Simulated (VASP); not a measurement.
Set up this calculation in VASP 6.6.1, as the native input.

```
Task                   : single point
Functional             : r2SCAN
Potentials or basis    : VASP PAW PBE potentials, release 64 (K_sv, Zn, F)
Cutoff                 : 660 eV
k mesh                 : 6 × 6 × 6
Occupations            : gaussian, width 0.01 eV
Spin                   : no spin polarisation
Dipole correction      : no
Further INCAR settings : ALGO = Normal; EDIFF = 1e-06; NBANDS = 29
```

The system is KZnF3.

```
K Zn F
1.0
     4.12552    0.00000    0.00000
     0.00000    4.12552    0.00000
     0.00000    0.00000    4.12552
K Zn F
1 1 3
Direct
  0.00000 0.00000 0.00000
  0.50000 0.50000 0.50000
  0.50000 0.50000 0.00000
  0.00000 0.50000 0.50000
  0.50000 0.00000 0.50000
```

The input as run:

POSCAR

```
KZnF3
1.0
    4.1255248752      0.0000000000      0.0000000000
    0.0000000000      4.1255248752      0.0000000000
    0.0000000000      0.0000000000      4.1255248752
K Zn F
1 1 3
Direct
    0.0000000000      0.0000000000      0.0000000000
    0.5000000000      0.5000000000      0.5000000000
    0.5000000000      0.5000000000      0.0000000000
    0.0000000000      0.5000000000      0.5000000000
    0.5000000000      0.0000000000      0.5000000000
```

INCAR.step1

```
PREC = Accurate
ENCUT = 660
ISMEAR = 0
SIGMA = 0.01
LREAL = False
LASPH = True
NELM = 120
NBANDS = 29
GGA = PE
ALGO = Normal
EDIFF = 1E-5
LWAVE = True
LCHARG = False
GGA_COMPAT = False
```

INCAR.step2

```
PREC = Accurate
ENCUT = 660
EDIFF = 1E-6
ISMEAR = 0
SIGMA = 0.01
LREAL = False
LASPH = True
NELM = 120
ALGO = Normal
ISIF = 2
LWAVE = False
LCHARG = True
METAGGA = R2SCAN
LMIXTAU = True
LELF = True
LVHAR = True
NBANDS = 29
ISTART = 1
GGA_COMPAT = False
```

KPOINTS

```
regular mesh
0
Gamma
  6 6 6
```

Potentials or basis: VASP PAW PBE potentials, release 64 (K_sv, Zn, F).

Command:

```console
$ cat potpaw_PBE.64/K_sv/POTCAR potpaw_PBE.64/Zn/POTCAR potpaw_PBE.64/F/POTCAR > POTCAR
$ cp INCAR.step1 INCAR
$ mpirun -np 1 vasp_std > vasp.out
$ cp INCAR.step2 INCAR
$ mpirun -np 1 vasp_std > vasp.out
```

It gave:

- Pressure: -4.2 GPa
- Band gap on the k mesh: 4.44 eV (least direct gap 6.09 eV)

Caveat: the cell stands under tension; the PAW data sets were made with another functional, which shifts forces and pressure a little.

Wall time 4.5 min on 1 thread of Intel(R) Xeon(R) Processor (Emerald Rapids), on a shared host, peak memory 0.25 GiB.
